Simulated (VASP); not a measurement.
# Mg2ZnS3 (R-3m) in VASP: relaxation of cell and atoms with PBE

Aim: the relaxation of cell and atoms of Mg2ZnS3 with PBE.

Everything below comes from runs of VASP 6.6.1. Logs are shortened: lines on timing, memory, paths and dates and some standing lists are left out, and cuts for length are marked.

## 1. The cell of the first run

It takes space group R-3m (No. 166, trigonal). Conventional cell: a = 6.968 Å, b = 6.968 Å, c = 10.290 Å, α = 90.00°, β = 90.00°, γ = 120.00°. Mg (site symmetry 3m) has 3 S at 2.50 Å and 1 Zn at 3.20 Å within 3.3 Å. Within 3.5 Å of Zn (site symmetry -3m) lie 6 S at 2.64 Å and 2 Mg at 3.20 Å. S (site symmetry 2/m) has 2 Mg at 2.50 Å and 2 Zn at 2.64 Å within 3.3 Å.

The cell was generated, and may not be a known phase.

## 2. Relaxation of cell and atoms, PBE

Contents of INCAR:

```
SYSTEM = Mg2ZnS3
ALGO = Normal
EDIFF = 1E-7
EDIFFG = -0.08
ENCUT = 600
GGA = PE
GGA_COMPAT = .False.
IBRION = 2
ISIF = 3
ISMEAR = 0
LASPH = .True.
LCHARG = .False.
LREAL = .False.
LWAVE = .False.
NELM = 120
NELMIN = 4
NSW = 36
PREC = Accurate
SIGMA = 0.15
```

Contents of KPOINTS:

```
k-points
0
Gamma
  3 3 3
  0 0 0
```

Contents of POSCAR:

```
Mg2ZnS3
1.0
    3.4840331100      2.0115074600      3.4299606500
   -3.4840331100      2.0115074600      3.4299606500
    0.0000000000     -4.0230149100      3.4299606500
Mg Zn S
2 1 3
Direct
    0.8112819000      0.8112819000      0.8112819000
    0.1887181000      0.1887181000      0.1887181000
    0.5000000000      0.5000000000      0.5000000000
    0.5000000000      0.5000000000      0.0000000000
    0.0000000000      0.5000000000      0.5000000000
    0.5000000000      0.0000000000      0.5000000000
```

Potentials or basis: VASP PAW PBE potentials, release 64 (Mg, Zn, S).

Command:

```console
$ cat potpaw_PBE.64/Mg/POTCAR potpaw_PBE.64/Zn/POTCAR potpaw_PBE.64/S/POTCAR > POTCAR
$ mpirun -np 1 vasp_std > vasp.out
```

OUTCAR:

```text
SYSTEM = Mg2ZnS3
   EDIFF = 1E-7
   EDIFFG = -0.08
   ENCUT = 600
   GGA = PE
   IBRION = 2
   ISIF = 3
   ISMEAR = 0
   LASPH = .True.
   LREAL = .False.
   NELM = 120
   NELMIN = 4
   NSW = 36
   PREC = Accurate

 ion  position               nearest neighbor table
   1  0.811  0.811  0.811-   5 2.50   6 2.50   4 2.50   3 3.20
   2  0.189  0.189  0.189-   5 2.50   6 2.50   4 2.50   3 3.20
   3  0.500  0.500  0.500-   4 2.64   4 2.64   6 2.64   5 2.64   6 2.64   5 2.64   1 3.20   2 3.20

   4  0.500  0.500  0.000-   1 2.50   2 2.50   3 2.64   3 2.64
   5  0.000  0.500  0.500-   1 2.50   2 2.50   3 2.64   3 2.64
   6  0.500  0.000  0.500-   1 2.50   2 2.50   3 2.64   3 2.64

  LATTYP: Found a trigonal (rhomboedric) cell.
 ALAT       =     5.2867077682
 COS(alpha) =     0.1313917813

  Lattice vectors:

 A1 = (   3.4840331100,   2.0115074600,   3.4299606500)
 A2 = (  -3.4840331100,   2.0115074600,   3.4299606500)
 A3 = (   0.0000000000,  -4.0230149100,   3.4299606500)

Analysis of symmetry for initial positions (statically):
=====================================================================
 Subroutine PRICEL returns:
 Original cell was already a primitive cell.

 Routine SETGRP: Setting up the symmetry group for a
 trigonal (rhombohedral) supercell.

 Subroutine GETGRP returns: Found 12 space group operations
 (whereof 12 operations were pure point group operations)
 out of a pool of 12 trial point group operations.

The static configuration has the point symmetry D_3d.

Analysis of symmetry for dynamics (positions and initial velocities):
=====================================================================
 Subroutine PRICEL returns:
 Original cell was already a primitive cell.

 Routine SETGRP: Setting up the symmetry group for a
 trigonal (rhombohedral) supercell.

 Subroutine GETGRP returns: Found 12 space group operations
 (whereof 12 operations were pure point group operations)
 out of a pool of 12 trial point group operations.

The dynamic configuration has the point symmetry D_3d.

 Subroutine INISYM returns: Found 12 space group operations
 (whereof 12 operations are pure point group operations),
 and found     1 'primitive' translations

----------------------------------------------------------------------------------------

                                     Primitive cell

  volume of cell :     144.2262

  direct lattice vectors                    reciprocal lattice vectors
     3.484033110  2.011507460  3.429960650     0.143511839  0.082856599  0.097182845
    -3.484033110  2.011507460  3.429960650    -0.143511839  0.082856599  0.097182845
     0.000000000 -4.023014910  3.429960650     0.000000000 -0.165713198  0.097182845

  length of vectors
     5.286707769  5.286707769  5.286707768     0.192107702  0.192107702  0.192107702

  position of ions in fractional coordinates (direct lattice)
     0.811281900  0.811281900  0.811281900
     0.188718100  0.188718100  0.188718100
     0.500000000  0.500000000  0.500000000
     0.500000000  0.500000000  0.000000000
     0.000000000  0.500000000  0.500000000
     0.500000000  0.000000000  0.500000000

  ion indices of the primitive-cell ions
   primitive index   ion index
                 1           1
                 2           2
                 3           3
                 4           4
                 5           5
                 6           6

----------------------------------------------------------------------------------------

 KPOINTS: k-points

Automatic generation of k-mesh.
 Grid dimensions read from file:
 generate k-points for:    3    3    3

 Generating k-lattice:

  Cartesian coordinates                     Fractional coordinates (reciprocal lattice)
     0.047837280  0.027618866  0.032394282     0.333333333  0.000000000  0.000000000
    -0.047837280  0.027618866  0.032394282     0.000000000  0.333333333  0.000000000
     0.000000000 -0.055237733  0.032394282     0.000000000  0.000000000  0.333333333

  Length of vectors
     0.064035901  0.064035901  0.064035901

  Shift w.r.t. Gamma in fractional coordinates (k-lattice)
     0.000000000  0.000000000  0.000000000

 Subroutine IBZKPT returns following result:
 ===========================================

 Found      6 irreducible k-points:

 Following reciprocal coordinates:
            Coordinates               Weight
  0.000000  0.000000  0.000000      1.000000
  0.333333  0.000000 -0.000000      6.000000
  0.333333  0.333333 -0.000000      6.000000
 -0.333333  0.333333  0.000000      6.000000
  0.333333  0.333333  0.333333      2.000000
 -0.333333  0.333333  0.333333      6.000000
   k-points           NKPTS =      6   k-points in BZ     NKDIM =      6   number of bands    NBANDS=     21
   number of dos      NEDOS =    301   number of ions     NIONS =      6
   total plane-waves  NPLWV =  74088
   dimension x,y,z NGX =    42 NGY =   42 NGZ =   42
   dimension x,y,z NGXF=    84 NGYF=   84 NGZF=   84
   ions per type =               2   1   3
   NGX,Y,Z   is equivalent  to a cutoff of  13.21, 13.21, 13.21 a.u.
   NGXF,Y,Z  is equivalent  to a cutoff of  26.41, 26.41, 26.41 a.u.
 SYSTEM =  Mg2ZnS3
   PREC   = accura    normal or accurate (medium, high low for compatibility)
   ISTART =      0    job   : 0-new  1-cont  2-samecut
   ICHARG =      2    charge: 1-file 2-atom 10-const
   ISPIN  =      1    spin polarized calculation?
   LNONCOLLINEAR =      F non collinear calculations
   LSORBIT =      F    spin-orbit coupling
   LASPH  =      T    aspherical Exc in radial PAW
   ENCUT  =  600.0 eV  44.10 Ry    6.64 a.u.  10.56 10.56 10.56*2*pi/ulx,y,z
   NELM   =    120;   NELMIN=  4; NELMDL= -5     # of ELM steps
   EDIFF  = 0.1E-06   stopping-criterion for ELM
   LREAL  =      F    real-space projection
   EDIFFG = -.8E-01   stopping-criterion for IOM
   NSW    =     36    number of steps for IOM
   IBRION =      2    ionic relax: 0-MD 1-quasi-New 2-CG
   NFREE  =      1    steps in history (QN), initial steepest desc. (CG)
   ISIF   =      3    stress and relaxation
   ISYM   =      2    0-nonsym 1-usesym 2-fastsym
   POTIM  = 0.5000    time-step for ionic-motion
   TEBEG  =    0.0;   TEEND  =   0.0 temperature during run
   PSTRESS=    0.0 pullay stress
   NELECT =      34.0000    total number of electrons
   NUPDOWN=      -1.0000    fix difference up-down
   EMIN   =  10.00;   EMAX   =-10.00  energy-range for DOS
   EFERMI =   0.00;   METHOD = LEGACY
   ISMEAR =     0;   SIGMA  =   0.15  broadening in eV -4-tet -1-fermi 0-gaus
   EFERMI_NEDOS =   21; number of points for ismear=-14 and -15
   IALGO  =     38    algorithm
   IMIX   =      4    mixing-type and parameters
     AMIX     =   0.40;   BMIX     =  1.00
     AMIX_MAG =   1.60;   BMIX_MAG =  1.00
  volume/ion in A,a.u.               =      24.04       162.21
  Fermi-wavevector in a.u.,A,eV,Ry     =   1.011315  1.911108 13.915463  1.022758
  Thomas-Fermi vector in A             =   2.144357
   LORBIT       =      0    0 simple, 1 ext, 2 COOP (PROOUT), +10 PAW based schemes
   GGA     = PE    functional components
   LHFCALC =     F    Hartree Fock is set to
   AEXX    =    0.0000 exact exchange contribution
   IVDW    =     0    specifies the selected vdW correction
   LEPSILON=     F    determine dielectric tensor
   LRPA    =     F    only Hartree local field effects (RPA)
 conjugate gradient relaxation of ions
 non-spin polarized calculation
 Gauss-broadening in eV      SIGMA  =   0.15
  energy-cutoff  :      600.00
  volume of cell :      144.23
 maximum number of plane-waves:      4837
 NGX is ok and might be reduce to    42

--------------------------------------- Ionic step        1  -------------------------------------------

 number of electron      34.0000022 magnetization

 Free energy of the ion-electron system (eV)
  ---------------------------------------------------
  ext. energy  EPLUGINS =         0.00000000
  ---------------------------------------------------
  free energy    TOTEN  =       -19.16089124 eV

  energy without entropy =      -19.13481423  energy(sigma->0) =      -19.14785274

------------------------ aborting loop because EDIFF is reached ----------------------------------------

  FORCE on cell =-STRESS in cart. coord.  units (eV):
  Direction    XX          YY          ZZ          XY          YZ          ZX
  --------------------------------------------------------------------------------------
  -------------------------------------------------------------------------------------
  Total       -2.1186907     -2.1186907     -6.2340516     -0.0000000     -0.0000000     -0.0000000
  in kB      -23.5360643    -23.5360643    -69.2526928     -0.0000000     -0.0000001     -0.0000000
  external PRESSURE =     -38.7749404 kB  Pullay stress =       0.0000000 kB

 VOLUME and BASIS-vectors are now :
 -----------------------------------------------------------------------------
  energy-cutoff  :      600.00
  volume of cell :      144.23
      direct lattice vectors                 reciprocal lattice vectors
     3.484033110  2.011507460  3.429960650     0.143511839  0.082856599  0.097182845
    -3.484033110  2.011507460  3.429960650    -0.143511839  0.082856599  0.097182845
     0.000000000 -4.023014910  3.429960650     0.000000000 -0.165713198  0.097182845

 POSITION                                       TOTAL-FORCE (eV/Angst)
 -----------------------------------------------------------------------------------
      0.00000      0.00000      8.34799         0.000000     -0.000000     -1.107631
      0.00000      0.00000      1.94189         0.000000      0.000000      1.107631
      0.00000      0.00000      5.14494         0.000000     -0.000000     -0.000000
      0.00000      2.01151      3.42996         0.000000     -0.000000     -0.000000
     -1.74202     -1.00575      3.42996         0.000000     -0.000000     -0.000000
      1.74202     -1.00575      3.42996        -0.000000     -0.000000     -0.000000
 -----------------------------------------------------------------------------------
    total drift:                                0.000000      0.000000     -0.000000
[... 270 lines left out ...]
 POSITION                                       TOTAL-FORCE (eV/Angst)
 -----------------------------------------------------------------------------------
     -0.00000      0.00000      7.77495        -0.000000      0.000000      0.056318
     -0.00000      0.00000      2.12132         0.000000     -0.000000     -0.056318
     -0.00000      0.00000      4.94814        -0.000000      0.000000     -0.000000
     -0.00000     -2.05100      6.59751         0.000000      0.000000     -0.000000
      1.77622      1.02550      6.59751         0.000000      0.000000     -0.000000
     -1.77622      1.02550      6.59751         0.000000      0.000000     -0.000000
 -----------------------------------------------------------------------------------
    total drift:                                0.000000      0.000000     -0.000000

  FREE ENERGIE OF THE ION-ELECTRON SYSTEM (eV)
  ---------------------------------------------------
  free  energy   TOTEN  =       -19.5337070464 eV

  energy  without entropy=      -19.5237371413  energy(sigma->0) =      -19.52872209

--------------------------------------- Ionic step        9  -------------------------------------------

 number of electron      34.0000022 magnetization

 Free energy of the ion-electron system (eV)
  ---------------------------------------------------
  ext. energy  EPLUGINS =         0.00000000
  ---------------------------------------------------
  free energy    TOTEN  =       -19.53625262 eV

  energy without entropy =      -19.52615007  energy(sigma->0) =      -19.53120135

 E-fermi :   1.9741     XC(G=0):  -8.3212

 val. band max:        1.9482283528   @ k =   0.3333   0.3333   0.3333
 cond. band min:       2.1969014951   @ k =   0.0000   0.0000   0.0000
 fundamental gap:      0.2486731423
 Fermi energy:         1.9740901667

 k-point     1 :       0.0000    0.0000    0.0000
  band No.  band energies     occupation
      1     -10.7252      2.00000
      2      -9.4316      2.00000
      3      -9.4316      2.00000
      4      -4.4699      2.00000
      5      -4.3650      2.00000
      6      -4.3650      2.00000
[... 13 lines left out ...]
     20       5.5431      0.00000
     21       5.5431      0.00000

 k-point     2 :       0.3333    0.0000   -0.0000
  band No.  band energies     occupation
      1     -10.4813      2.00000
      2      -9.6948      2.00000
      3      -9.4214      2.00000
      4      -4.5981      2.00000
      5      -4.4616      2.00000
      6      -4.3803      2.00000
[... 122 lines left out ...]
 VOLUME and BASIS-vectors are now :
 -----------------------------------------------------------------------------
  energy-cutoff  :      600.00
  volume of cell :      145.35
      direct lattice vectors                 reciprocal lattice vectors
     3.544138926  2.046209569  3.340340907     0.141077991  0.081451416  0.099790214
    -3.544138926  2.046209569  3.340340907    -0.141077991  0.081451416  0.099790214
    -0.000000000 -4.092419129  3.340340907     0.000000000 -0.162902832  0.099790214

 POSITION                                       TOTAL-FORCE (eV/Angst)
 -----------------------------------------------------------------------------------
     -0.00000      0.00000      7.88086         0.000000     -0.000000     -0.072885
     -0.00000      0.00000      2.14016        -0.000000      0.000000      0.072885
     -0.00000      0.00000      5.01051        -0.000000      0.000000      0.000000
      0.00000      2.04621      3.34034         0.000000      0.000000      0.000000
     -1.77207     -1.02310      3.34034         0.000000      0.000000      0.000000
      1.77207     -1.02310      3.34034         0.000000      0.000000      0.000000
 -----------------------------------------------------------------------------------
    total drift:                                0.000000      0.000000     -0.000000

  FREE ENERGIE OF THE ION-ELECTRON SYSTEM (eV)
  ---------------------------------------------------
  free  energy   TOTEN  =       -19.5362526239 eV

  energy  without entropy=      -19.5261500735  energy(sigma->0) =      -19.53120135

 reached required accuracy - stopping structural energy minimisation
```

Wall time 5 min (1 thread of Intel Xeon 8481C, shared host); peak memory 0.28 GiB.

Results:

```yaml
Free_energy: -19.5363 eV
Relaxed_volume: 24.22 Å³/atom
Relaxed_cell: a = 5.283 Å, b = 5.283 Å, c = 5.283 Å, α = 84.27°, β = 84.27°, γ = 84.27°
Space_group_after_relaxing_to_0.1_Å: R-3m (No. 166)
Energy_gained_by_relaxing: 62.6 meV/atom
Ionic_steps: 9
Pressure_after_relaxing: -0.3 GPa
Largest_force_after_relaxing: 0.073 eV/Å
Band_gap_on_the_k_mesh: zero (bands 17 and 18 overlap by 0.39 eV)
```

Forces on the atoms (eV/Å):
```
Mg   0.000  0.000 -0.073
Mg   0.000  0.000  0.073
Zn   0.000  0.000  0.000
S    0.000  0.000  0.000
S    0.000  0.000  0.000
S    0.000  0.000  0.000
```

Step by step:
```csv
step,energy change (eV),largest force (eV/Å),pressure (GPa),volume (Å³)
1,0.0000,1.1076,-3.88,144.23
2,-0.2699,0.3304,0.94,132.37
3,-0.2700,0.3186,1.01,132.23
4,-0.3023,0.3255,0.63,133.98
5,-0.3176,0.3111,0.10,136.59
6,-0.3408,0.2235,0.07,138.35
7,-0.3698,0.0270,0.13,142.45
8,-0.3728,0.0563,0.19,144.21
9,-0.3754,0.0729,-0.29,145.35
```

Final structure:
```
Mg Zn S
1.0
     3.54414    2.04621    3.34034
    -3.54414    2.04621    3.34034
     0.00000   -4.09242    3.34034
Mg Zn S
2 1 3
Direct
  0.78643 0.78643 0.78643
  0.21357 0.21357 0.21357
  0.50000 0.50000 0.50000
  0.50000 0.50000 0.00000
  0.00000 0.50000 0.50000
  0.50000 0.00000 0.50000
```

Levels at points of the mesh, in eV from the Fermi level:
```csv
k point,band 14,band 15,band 16,band 17,band 18,band 19,band 20,band 21
"(0.00, 0.00, 0.00)",-1.76,-0.71,-0.67,-0.67,-0.42,0.22,3.57,3.57
```

Caveat: the k points lie up to 0.40 Å⁻¹ apart in the final cell; semilocal functionals underestimate gaps, and a narrow one can read as zero; the relaxation stopped at a loose force limit of 0.08 eV/Å, so its end isn't a converged minimum.

The gap in the log of VASP goes by the Fermi energy; the results here count the filled bands.